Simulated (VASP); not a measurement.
# Cs4Br (Pm-3m) in VASP: notebook

The runs below take Cs4Br through relaxation of cell and atoms, single point, with PBE.

Everything below comes from runs of VASP 6.6.1. Logs are shortened: lines on timing, memory, paths and dates and some standing lists are left out, and cuts for length are marked.

## 1. The cell of the first run

Symmetry: Pm-3m, No. 221, cubic system. Conventional cell: a = 5.539 Å, b = 5.539 Å, c = 5.539 Å, α = 90.00°, β = 90.00°, γ = 90.00°. Cs (site symmetry 4/mmm) has 2 Br at 2.77 Å within 3.7 Å. Within 5.1 Å of Cs (site symmetry m-3m) lie 12 Cs at 3.92 Å and 8 Br at 4.80 Å. Within 3.7 Å of Br (site symmetry m-3m) lie 6 Cs at 2.77 Å.

The cell was generated, and may not be a known phase.

## 2. Relaxation of cell and atoms, PBE

INCAR reads:

```
PREC = Accurate ; ENCUT = 600
EDIFF = 1E-6 ; ISMEAR = 0
SIGMA = 0.1 ; LREAL = False
LASPH = True ; NELM = 100
ALGO = Normal ; ISIF = 3
LWAVE = False ; LCHARG = False
GGA = PE ; IBRION = 2
NSW = 90 ; EDIFFG = -0.04
```

KPOINTS reads:

```
Automatic mesh
0
Gamma
  4 4 4
```

POSCAR reads:

```
Cs4Br
1.0
    5.5388410200      0.0000000000      0.0000000000
    0.0000000000      5.5388410200      0.0000000000
    0.0000000000      0.0000000000      5.5388410200
Cs Br
4 1
Direct
    0.5000000000      0.0000000000      0.0000000000
    0.0000000000      0.5000000000      0.0000000000
    0.0000000000      0.0000000000      0.5000000000
    0.5000000000      0.5000000000      0.5000000000
    0.0000000000      0.0000000000      0.0000000000
```

Potentials or basis: VASP PAW PBE potentials, release 64 (Cs_sv, Br).

The run is started by

```
> cat potpaw_PBE.64/Cs_sv/POTCAR potpaw_PBE.64/Br/POTCAR > POTCAR
> mpirun -np 1 vasp_std > vasp.out
```

OUTCAR:

```text
PREC = Accurate
   ENCUT = 600
   EDIFF = 1E-6
   ISMEAR = 0
   LREAL = False
   LASPH = True
   NELM = 100
   ISIF = 3
   GGA = PE
   IBRION = 2
   NSW = 90
   EDIFFG = -0.04

 ion  position               nearest neighbor table
   1  0.500  0.000  0.000-   5 2.77   5 2.77
   2  0.000  0.500  0.000-   5 2.77   5 2.77
   3  0.000  0.000  0.500-   5 2.77   5 2.77
   4  0.500  0.500  0.500-
   5  0.000  0.000  0.000-   1 2.77   2 2.77   3 2.77   3 2.77   2 2.77   1 2.77

  LATTYP: Found a simple cubic cell.
 ALAT       =     5.5388410200

  Lattice vectors:

 A1 = (   5.5388410200,   0.0000000000,   0.0000000000)
 A2 = (   0.0000000000,   5.5388410200,   0.0000000000)
 A3 = (   0.0000000000,   0.0000000000,   5.5388410200)

Analysis of symmetry for initial positions (statically):
=====================================================================
 Subroutine PRICEL returns:
 Original cell was already a primitive cell.

 Routine SETGRP: Setting up the symmetry group for a
 simple cubic supercell.

 Subroutine GETGRP returns: Found 48 space group operations
 (whereof 48 operations were pure point group operations)
 out of a pool of 48 trial point group operations.

The static configuration has the point symmetry O_h .

Analysis of symmetry for dynamics (positions and initial velocities):
=====================================================================
 Subroutine PRICEL returns:
 Original cell was already a primitive cell.

 Routine SETGRP: Setting up the symmetry group for a
 simple cubic supercell.

 Subroutine GETGRP returns: Found 48 space group operations
 (whereof 48 operations were pure point group operations)
 out of a pool of 48 trial point group operations.

The dynamic configuration has the point symmetry O_h .

 Subroutine INISYM returns: Found 48 space group operations
 (whereof 48 operations are pure point group operations),
 and found     1 'primitive' translations

----------------------------------------------------------------------------------------

                                     Primitive cell

  volume of cell :     169.9248

  direct lattice vectors                    reciprocal lattice vectors
     5.538841020  0.000000000  0.000000000     0.180543185  0.000000000  0.000000000
     0.000000000  5.538841020  0.000000000     0.000000000  0.180543185  0.000000000
     0.000000000  0.000000000  5.538841020     0.000000000  0.000000000  0.180543185

  length of vectors
     5.538841020  5.538841020  5.538841020     0.180543185  0.180543185  0.180543185

  position of ions in fractional coordinates (direct lattice)
     0.500000000  0.000000000  0.000000000
     0.000000000  0.500000000  0.000000000
     0.000000000  0.000000000  0.500000000
     0.500000000  0.500000000  0.500000000
     0.000000000  0.000000000  0.000000000

  ion indices of the primitive-cell ions
   primitive index   ion index
                 1           1
                 2           2
                 3           3
                 4           4
                 5           5

----------------------------------------------------------------------------------------

 KPOINTS: Automatic mesh

Automatic generation of k-mesh.
 Grid dimensions read from file:
 generate k-points for:    4    4    4

 Generating k-lattice:

  Cartesian coordinates                     Fractional coordinates (reciprocal lattice)
     0.045135796  0.000000000  0.000000000     0.250000000  0.000000000  0.000000000
     0.000000000  0.045135796  0.000000000     0.000000000  0.250000000  0.000000000
     0.000000000  0.000000000  0.045135796     0.000000000  0.000000000  0.250000000

  Length of vectors
     0.045135796  0.045135796  0.045135796

  Shift w.r.t. Gamma in fractional coordinates (k-lattice)
     0.000000000  0.000000000  0.000000000

 Subroutine IBZKPT returns following result:
 ===========================================

 Found     10 irreducible k-points:

 Following reciprocal coordinates:
            Coordinates               Weight
  0.000000  0.000000  0.000000      1.000000
  0.250000  0.000000  0.000000      6.000000
  0.500000  0.000000  0.000000      3.000000
  0.250000  0.250000  0.000000     12.000000
  0.500000  0.250000  0.000000     12.000000
  0.500000  0.500000  0.000000      3.000000
  0.250000  0.250000  0.250000      8.000000
  0.500000  0.250000  0.250000     12.000000
  0.500000  0.500000  0.250000      6.000000
  0.500000  0.500000  0.500000      1.000000
   k-points           NKPTS =     10   k-points in BZ     NKDIM =     10   number of bands    NBANDS=     25
   number of dos      NEDOS =    301   number of ions     NIONS =      5
   total plane-waves  NPLWV = 110592
   dimension x,y,z NGX =    48 NGY =   48 NGZ =   48
   dimension x,y,z NGXF=    96 NGYF=   96 NGZF=   96
   ions per type =               4   1
   NGX,Y,Z   is equivalent  to a cutoff of  14.41, 14.41, 14.41 a.u.
   NGXF,Y,Z  is equivalent  to a cutoff of  28.81, 28.81, 28.81 a.u.
 SYSTEM =  unknown system
   PREC   = accura    normal or accurate (medium, high low for compatibility)
   ISTART =      0    job   : 0-new  1-cont  2-samecut
   ICHARG =      2    charge: 1-file 2-atom 10-const
   ISPIN  =      1    spin polarized calculation?
   LNONCOLLINEAR =      F non collinear calculations
   LSORBIT =      F    spin-orbit coupling
   LASPH  =      T    aspherical Exc in radial PAW
   ENCUT  =  600.0 eV  44.10 Ry    6.64 a.u.  11.06 11.06 11.06*2*pi/ulx,y,z
   NELM   =    100;   NELMIN=  2; NELMDL= -5     # of ELM steps
   EDIFF  = 0.1E-05   stopping-criterion for ELM
   LREAL  =      F    real-space projection
   EDIFFG = -.4E-01   stopping-criterion for IOM
   NSW    =     90    number of steps for IOM
   IBRION =      2    ionic relax: 0-MD 1-quasi-New 2-CG
   NFREE  =      1    steps in history (QN), initial steepest desc. (CG)
   ISIF   =      3    stress and relaxation
   ISYM   =      2    0-nonsym 1-usesym 2-fastsym
   POTIM  = 0.5000    time-step for ionic-motion
   TEBEG  =    0.0;   TEEND  =   0.0 temperature during run
   PSTRESS=    0.0 pullay stress
   NELECT =      43.0000    total number of electrons
   NUPDOWN=      -1.0000    fix difference up-down
   EMIN   =  10.00;   EMAX   =-10.00  energy-range for DOS
   EFERMI =   0.00;   METHOD = LEGACY
   ISMEAR =     0;   SIGMA  =   0.10  broadening in eV -4-tet -1-fermi 0-gaus
   EFERMI_NEDOS =   21; number of points for ismear=-14 and -15
   IALGO  =     38    algorithm
   IMIX   =      4    mixing-type and parameters
     AMIX     =   0.40;   BMIX     =  1.00
     AMIX_MAG =   1.60;   BMIX_MAG =  1.00
  volume/ion in A,a.u.               =      33.98       229.34
  Fermi-wavevector in a.u.,A,eV,Ry     =   1.035489  1.956790 14.588671  1.072237
  Thomas-Fermi vector in A             =   2.169834
   LORBIT       =      0    0 simple, 1 ext, 2 COOP (PROOUT), +10 PAW based schemes
   GGA     = PE    functional components
   LHFCALC =     F    Hartree Fock is set to
   AEXX    =    0.0000 exact exchange contribution
   IVDW    =     0    specifies the selected vdW correction
   LEPSILON=     F    determine dielectric tensor
   LRPA    =     F    only Hartree local field effects (RPA)
 conjugate gradient relaxation of ions
 non-spin polarized calculation
 Gauss-broadening in eV      SIGMA  =   0.10
  energy-cutoff  :      600.00
  volume of cell :      169.92
 maximum number of plane-waves:      5702
 NGX is ok and might be reduce to    48

--------------------------------------- Ionic step        1  -------------------------------------------

 number of electron      43.0000009 magnetization

 Free energy of the ion-electron system (eV)
  ---------------------------------------------------
  ext. energy  EPLUGINS =         0.00000000
  ---------------------------------------------------
  free energy    TOTEN  =         0.26980235 eV

  energy without entropy =        0.30001720  energy(sigma->0) =        0.28490978

 E-fermi :   5.4567     XC(G=0):  -9.2542

 val. band max:        5.4008655999   @ k =   0.5000   0.0000   0.0000
 cond. band min:       5.4829081677   @ k =   0.2500   0.0000   0.0000
 fundamental gap:      0.0820425678
 Fermi energy:         5.4566586173

 k-point     1 :       0.0000    0.0000    0.0000
  band No.  band energies     occupation
      1     -18.7374      2.00000
      2     -18.3157      2.00000
      3     -17.9168      2.00000
      4     -17.9168      2.00000
      5     -12.0288      2.00000
      6      -7.0578      2.00000
[... 17 lines left out ...]
     24       4.7067      2.00000
     25       4.7067      2.00000
[... 389 lines left out ...]
 POSITION                                       TOTAL-FORCE (eV/Angst)
 -----------------------------------------------------------------------------------
      3.80704      0.00000      0.00000        -0.000000      0.000000      0.000000
     -0.00000      3.80704      0.00000        -0.000000      0.000000      0.000000
      0.00000     -0.00000      3.80704         0.000000     -0.000000      0.000000
      3.80704      3.80704      3.80704         0.000000     -0.000000      0.000000
      0.00000      0.00000      0.00000        -0.000000      0.000000      0.000000
 -----------------------------------------------------------------------------------
    total drift:                                0.000000     -0.000000      0.000000

  FREE ENERGIE OF THE ION-ELECTRON SYSTEM (eV)
  ---------------------------------------------------
  free  energy   TOTEN  =        -8.3993963922 eV

  energy  without entropy=       -8.3864893675  energy(sigma->0) =       -8.39294288

--------------------------------------- Ionic step        5  -------------------------------------------

 number of electron      42.9999967 magnetization

 Free energy of the ion-electron system (eV)
  ---------------------------------------------------
  ext. energy  EPLUGINS =         0.00000000
  ---------------------------------------------------
  free energy    TOTEN  =        -8.40300262 eV

  energy without entropy =       -8.39032131  energy(sigma->0) =       -8.39666196

 E-fermi :   1.0665     XC(G=0):  -5.8477

 val. band max:        1.0548589027   @ k =   0.2500   0.0000   0.0000
 cond. band min:       1.1244890913   @ k =   0.5000   0.5000   0.0000
 fundamental gap:      0.0696301886
 Fermi energy:         1.0664652197

 k-point     1 :       0.0000    0.0000    0.0000
  band No.  band energies     occupation
      1     -22.7860      2.00000
      2     -22.7754      2.00000
      3     -22.7692      2.00000
      4     -22.7692      2.00000
      5     -14.8919      2.00000
      6      -9.6939      2.00000
[... 17 lines left out ...]
     24       2.0022      0.00000
     25       2.0022      0.00000
[... 272 lines left out ...]
 POSITION                                       TOTAL-FORCE (eV/Angst)
 -----------------------------------------------------------------------------------
      3.77927      0.00000      0.00000        -0.000000      0.000000     -0.000000
     -0.00000      3.77927      0.00000        -0.000000      0.000000     -0.000000
      0.00000     -0.00000      3.77927         0.000000     -0.000000     -0.000000
      3.77927      3.77927      3.77927         0.000000     -0.000000      0.000000
      0.00000      0.00000      0.00000        -0.000000      0.000000     -0.000000
 -----------------------------------------------------------------------------------
    total drift:                               -0.000000     -0.000000      0.000000

  FREE ENERGIE OF THE ION-ELECTRON SYSTEM (eV)
  ---------------------------------------------------
  free  energy   TOTEN  =        -8.4030026189 eV

  energy  without entropy=       -8.3903213108  energy(sigma->0) =       -8.39666196

 reached required accuracy - stopping structural energy minimisation
```

Run time: 1.7 min. Hardware: 1 thread of AMD EPYC 9R45 (Zen 5), shared host; peak memory 0.32 GiB.

Results:

| Quantity | Value |
| --- | --- |
| Free energy | -8.4030 eV |
| Relaxed volume | 86.37 Å³/atom |
| Relaxed cell | a = 7.559 Å, b = 7.559 Å, c = 7.559 Å, α = 90.00°, β = 90.00°, γ = 90.00° |
| Space group after relaxing (to 0.1 Å) | Pm-3m (No. 221) |
| Energy gained by relaxing | 1734.6 meV/atom |
| Ionic steps | 5 |
| Pressure after relaxing | 0.0 GPa |
| Band gap on the k mesh | zero (an odd number of electrons rules out a gap without spin polarisation) |

The path:
```
step  energy change (eV)  largest force (eV/Å)  pressure (GPa)  volume (Å³)
   1              0.0000                0.0000           23.56       169.92
   2             -8.1815                0.0000            1.92       324.83
   3             -8.4980                0.0000            0.95       361.06
   4             -8.6692                0.0000           -0.10       441.42
   5             -8.6728                0.0000           -0.02       431.83
```

Final structure:
```xyz
5
Lattice="7.5585 0.0000 0.0000 0.0000 7.5585 0.0000 0.0000 0.0000 7.5585" Properties=species:S:1:pos:R:3 pbc="T T T"
Cs    3.7793    0.0000    0.0000
Cs    0.0000    3.7793    0.0000
Cs    0.0000    0.0000    3.7793
Cs    3.7793    3.7793    3.7793
Br    0.0000    0.0000    0.0000
```

Caveat: the volume moved by over 15 % at a fixed basis, so the end points are rough; spin-orbit coupling is left out, which moves the levels of the heavy elements.

## 3. Single point, PBE

This run uses another cell than the first one, of 86.35 Å³/atom.

INCAR reads:

```
SYSTEM = Cs4Br
ALGO = Normal
EDIFF = 1E-7
ENCUT = 520
GGA = PE
ISIF = 2
ISMEAR = -1
LASPH = .True.
LCHARG = .False.
LREAL = .False.
LWAVE = .False.
NBANDS = 30
NELM = 80
PREC = Accurate
SIGMA = 0.15
```

KPOINTS reads:

```
k-points
0
Gamma
  6 6 6
  0 0 0
```

POSCAR: that of step 2 with these lines changed.

```diff
@@ -2,5 +2,5 @@
 1.0
-    5.5388410200      0.0000000000      0.0000000000
-    0.0000000000      5.5388410200      0.0000000000
-    0.0000000000      0.0000000000      5.5388410200
+    7.5581467883      0.0000000000      0.0000000000
+    0.0000000000      7.5581467883      0.0000000000
+    0.0000000000      0.0000000000      7.5581467883
 Cs Br
```

Potentials or basis: VASP PAW PBE potentials, release 64 (Cs_sv, Br).

The run is started by

```
> cat potpaw_PBE.64/Cs_sv/POTCAR potpaw_PBE.64/Br/POTCAR > POTCAR
> mpirun -np 1 vasp_std > vasp.out
```

Wall time 1.9 min (1 thread of AMD EPYC 9R45 (Zen 5), shared host); peak memory 0.5 GiB.

Results (log left out):

```yaml
Free_energy: -8.5574 eV
Pressure: 0.0 GPa
Band_gap_on_the_k_mesh: zero (an odd number of electrons rules out a gap without spin polarisation)
```

Levels at points of the mesh, in eV from the Fermi level:
```csv
k point,band 18,band 19,band 20,band 21,band 22,band 23,band 24,band 25
"(0.00, 0.00, 0.00)",-4.02,-4.02,-4.02,-1.53,0.18,0.18,0.99,0.99
"(0.50, 0.00, 0.00)",-4.31,-4.04,-4.04,-0.78,-0.51,0.68,1.23,1.23
"(0.50, 0.50, 0.00)",-4.33,-4.33,-4.05,-0.20,0.11,0.11,0.41,1.36
"(0.50, 0.50, 0.50)",-4.34,-4.34,-4.34,-0.07,0.46,0.46,0.46,0.80
```

Caveat: spin-orbit coupling is left out, which moves the levels of the heavy elements.

(Part 1 of 2 ends here.)

The gap in the log of VASP goes by the Fermi energy; the results here count the filled bands.